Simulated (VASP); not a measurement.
# Ni (I4/mmm) in VASP: single point with PBE

Aim: the single point of Ni with PBE.

Everything below comes from runs of VASP 6.6.1. Logs are shortened: lines on timing, memory, paths and dates and some standing lists are left out, and cuts for length are marked.

## 1. The cell of the first run

It takes space group I4/mmm (No. 139, tetragonal). The conventional cell has a = 2.714 Å, b = 2.714 Å, c = 2.878 Å, α = 90.00°, β = 90.00°, γ = 90.00°. Ni (site symmetry 4/mmm) has 14 Ni at 2.40 to 2.88 Å within 3.2 Å.

## 2. Single point, PBE, non-collinear spin, typed start, spin-orbit coupling (stretched by +4 % along [0.0, 0.0, 1.0] at fixed volume)

INCAR reads:

```
ALGO = Normal ; EDIFF = 1E-7
ENCUT = 520 ; GGA = PE
GGA_COMPAT = F ; ISIF = 2
ISMEAR = -1 ; LASPH = T
LCHARG = F ; LMAXMIX = 4
LNONCOLLINEAR = T ; LORBIT = 11
LORBMOM = T ; LREAL = F
LSORBIT = T ; LWAVE = F
MAGMOM = 0 0 0.6 ; NBANDS = 21
NELM = 150 ; PREC = Accurate
SIGMA = 0.05
```

KPOINTS reads:

```
k-points
0
Gamma
  13 13 13
```

POSCAR reads:

```
Ni
1.0
   -1.3568446506      1.3568446506      1.4390640888
    1.3568446506     -1.3568446506      1.4390640888
    1.3568446506      1.3568446506     -1.4390640888
Ni
1
Direct
    0.0000000000      0.0000000000      0.0000000000
```

Potentials or basis: VASP PAW PBE potentials, release 64 (Ni).

The run is started by

```sh
> cat potpaw_PBE.64/Ni/POTCAR > POTCAR
> mpirun -np 1 vasp_ncl > vasp.out
```

OUTCAR:

```text
EDIFF = 1E-7
   ENCUT = 520
   GGA = PE
   ISIF = 2
   ISMEAR = -1
   LASPH = T
   LNONCOLLINEAR = T
   LORBIT = 11
   LREAL = F
   LSORBIT = T
   NELM = 150
   PREC = Accurate

 ion  position               nearest neighbor table
   1  0.000  0.000  0.000-

  LATTYP: Found a body centered tetragonal cell.
 ALAT       =     2.7136893012
 C/A-ratio  =     1.0605960588

  Lattice vectors:

 A1 = (  -1.3568446506,   1.3568446506,   1.4390640888)
 A2 = (   1.3568446506,  -1.3568446506,   1.4390640888)
 A3 = (   1.3568446506,   1.3568446506,  -1.4390640888)

Analysis of symmetry for initial positions (statically):
=====================================================================
 Subroutine PRICEL returns:
 Original cell was already a primitive cell.

 Routine SETGRP: Setting up the symmetry group for a
 body centered tetragonal supercell.

 Subroutine GETGRP returns: Found 16 space group operations
 (whereof 16 operations were pure point group operations)
 out of a pool of 16 trial point group operations.

The static configuration has the point symmetry D_4h.

Analysis of symmetry for dynamics (positions and initial velocities):
=====================================================================
 Subroutine PRICEL returns:
 Original cell was already a primitive cell.

 Routine SETGRP: Setting up the symmetry group for a
 body centered tetragonal supercell.

 Subroutine GETGRP returns: Found 16 space group operations
 (whereof 16 operations were pure point group operations)
 out of a pool of 16 trial point group operations.

The dynamic configuration has the point symmetry D_4h.

Analysis of structural, dynamic, and magnetic symmetry:
=====================================================================
 Subroutine PRICEL returns:
 Original cell was already a primitive cell.

 Routine SETGRP: Setting up the symmetry group for a
 body centered tetragonal supercell.

 Subroutine GETGRP returns: Found  8 space group operations
 (whereof  8 operations were pure point group operations)
 out of a pool of 16 trial point group operations.

The overall configuration has the point symmetry C_4h.

 Subroutine INISYM returns: Found  8 space group operations
[... 151 lines left out ...]
 cond. band min:       9.6252889441   @ k =  -0.3846  -0.3846   0.2308
 fundamental gap:      0.0047010304
 Fermi energy:         9.6238761154

 k-point     1 :       0.0000    0.0000    0.0000
  band No.  band energies     occupation
      1       0.5470      1.00000
      2       0.5514      1.00000
      3       7.1108      1.00000
      4       7.1985      1.00000
      5       7.4493      1.00000
      6       7.8117      1.00000
[... 565 lines left out ...]
     20      36.1980      0.00000
     21      39.0981      0.00000

 [... further k-points ...]

------------------------ aborting loop because EDIFF is reached ----------------------------------------

  FORCE on cell =-STRESS in cart. coord.  units (eV):
  Direction    XX          YY          ZZ          XY          YZ          ZX
  --------------------------------------------------------------------------------------
  -------------------------------------------------------------------------------------
  Total        0.3887317      0.3887317      0.7200883      0.0000001      0.0000000      0.0000000
  in kB       58.7706023     58.7706023    108.8669320      0.0000168      0.0000000      0.0000000
  external PRESSURE =      75.4693789 kB  Pullay stress =       0.0000000 kB

 VOLUME and BASIS-vectors are now :
 -----------------------------------------------------------------------------
  energy-cutoff  :      520.00
  volume of cell :       10.60
      direct lattice vectors                 reciprocal lattice vectors
    -1.356844651  1.356844651  1.439064089     0.000000000  0.368502024  0.347448042
     1.356844651 -1.356844651  1.439064089     0.368502024  0.000000000  0.347448042
     1.356844651  1.356844651 -1.439064089     0.368502024  0.368502024  0.000000000

 POSITION                                       TOTAL-FORCE (eV/Angst)
 -----------------------------------------------------------------------------------
      0.00000      0.00000      0.00000         0.000000      0.000000      0.000000
 -----------------------------------------------------------------------------------
    total drift:                                0.000000     -0.000000      0.000000

  FREE ENERGIE OF THE ION-ELECTRON SYSTEM (eV)
  ---------------------------------------------------
  free  energy   TOTEN  =        -5.3896760516 eV

  energy  without entropy=       -5.3757895278  energy(sigma->0) =       -5.38273279

 orbital moment (x)

 # of ion     p       d       tot
 ----------------------------------------
  1         0.000   0.000   0.000
 ----------------------------------------
            0.000   0.000   0.000

 orbital moment (y)

 # of ion     p       d       tot
 ----------------------------------------
  1        -0.000  -0.000  -0.000
 ----------------------------------------
           -0.000  -0.000  -0.000

 orbital moment (z)

 # of ion     p       d       tot
 ----------------------------------------
  1         0.000   0.047   0.047
 ----------------------------------------
            0.000   0.047   0.047

 Spin-Orbit-Coupling matrix elements

 Ion:    1  E_soc:     -0.0191489
 l=   1
     0.0000000    -0.0004171    -0.0004217
    -0.0004171     0.0000000    -0.0004171
    -0.0004217    -0.0004171     0.0000000
 l=   2
     0.0000000    -0.0005038     0.0000000    -0.0005038    -0.0024773
    -0.0005038     0.0000000    -0.0016519    -0.0004635    -0.0005331
     0.0000000    -0.0016519     0.0000000    -0.0016519     0.0000000
    -0.0005038    -0.0004635    -0.0016519     0.0000000    -0.0005331
    -0.0024773    -0.0005331     0.0000000    -0.0005331     0.0000000
 l=   3
     0.0000000     0.0000000     0.0000000     0.0000000     0.0000000     0.0000000     0.0000000
     0.0000000     0.0000000     0.0000000     0.0000000     0.0000000     0.0000000     0.0000000
     0.0000000     0.0000000     0.0000000     0.0000000     0.0000000     0.0000000     0.0000000
     0.0000000     0.0000000     0.0000000     0.0000000     0.0000000     0.0000000     0.0000000
     0.0000000     0.0000000     0.0000000     0.0000000     0.0000000     0.0000000     0.0000000
     0.0000000     0.0000000     0.0000000     0.0000000     0.0000000     0.0000000     0.0000000
     0.0000000     0.0000000     0.0000000     0.0000000     0.0000000     0.0000000     0.0000000

 total charge

# of ion       s       p       d       tot
------------------------------------------
    1        0.504   0.515   8.343   9.361

 magnetization (x)

# of ion       s       p       d       tot
------------------------------------------
    1        0.000   0.000   0.000   0.000

 magnetization (y)

# of ion       s       p       d       tot
------------------------------------------
    1       -0.000   0.000  -0.000  -0.000

 magnetization (z)

# of ion       s       p       d       tot
------------------------------------------
    1       -0.004  -0.017   0.598   0.577
```

OSZICAR:

```text
N       E                     dE             d eps       ncg     rms          rms(c)
DAV:   1     0.476016512462E+02    0.47602E+02   -0.44418E+03 13983   0.136E+03
DAV:   2    -0.354937628263E+01   -0.51151E+02   -0.47105E+02 12917   0.233E+02
DAV:   3    -0.633119771288E+01   -0.27818E+01   -0.26671E+01 14063   0.622E+01
DAV:   4    -0.636865040167E+01   -0.37453E-01   -0.37410E-01 14719   0.673E+00
[... 17 lines left out ...]
DAV:  22    -0.538967779046E+01   -0.10951E-05   -0.20803E-05 14800   0.493E-02    0.272E-03
DAV:  23    -0.538967671365E+01    0.10768E-05   -0.20745E-05 14537   0.481E-02    0.181E-03
DAV:  24    -0.538967651622E+01    0.19743E-06   -0.43702E-06 15096   0.250E-02    0.134E-03
DAV:  25    -0.538967607954E+01    0.43668E-06   -0.29271E-06 14881   0.194E-02    0.421E-04
DAV:  26    -0.538967605160E+01    0.27948E-07   -0.66686E-07 15111   0.100E-02
   1 F= -.53896761E+01 E0= -.53827328E+01  d E =-.138865E-01  mag=     0.0000    -0.0000     0.5711
```

stdout:

```text
POSCAR found type information on POSCAR Ni
 POSCAR found :  1 types and       1 ions
 scaLAPACK will be used
 LDA part: xc-table for (Slater+PW92), standard interpolation
 POSCAR, INCAR and KPOINTS ok, starting setup
 FFT: planning ... GRIDC
 FFT: planning ... GRID_SOFT
 FFT: planning ... GRID
 WAVECAR not read
 entering main loop
```

It took 7.1 min on 1 thread of Oxide Virtual Turin-like, shared host; peak memory 0.19 GiB.

Results:

| Quantity | Value |
| --- | --- |
| Free energy | -5.3897 eV |
| Pressure | 7.5 GPa |
| Net moment | 0.57 μB per cell |
| Valence electrons inside the program's atomic spheres | Ni 9.36 |

Stress tensor (GPa, compression positive):
```
 5.88  0.00  0.00
 0.00  5.88  0.00
 0.00  0.00 10.89
```

Moments on the atoms (μB; x, y, z):
```
Ni  0.00 0.00 0.58
```

Caveat: the stress differs along the axes, from 6 to 11 GPa.
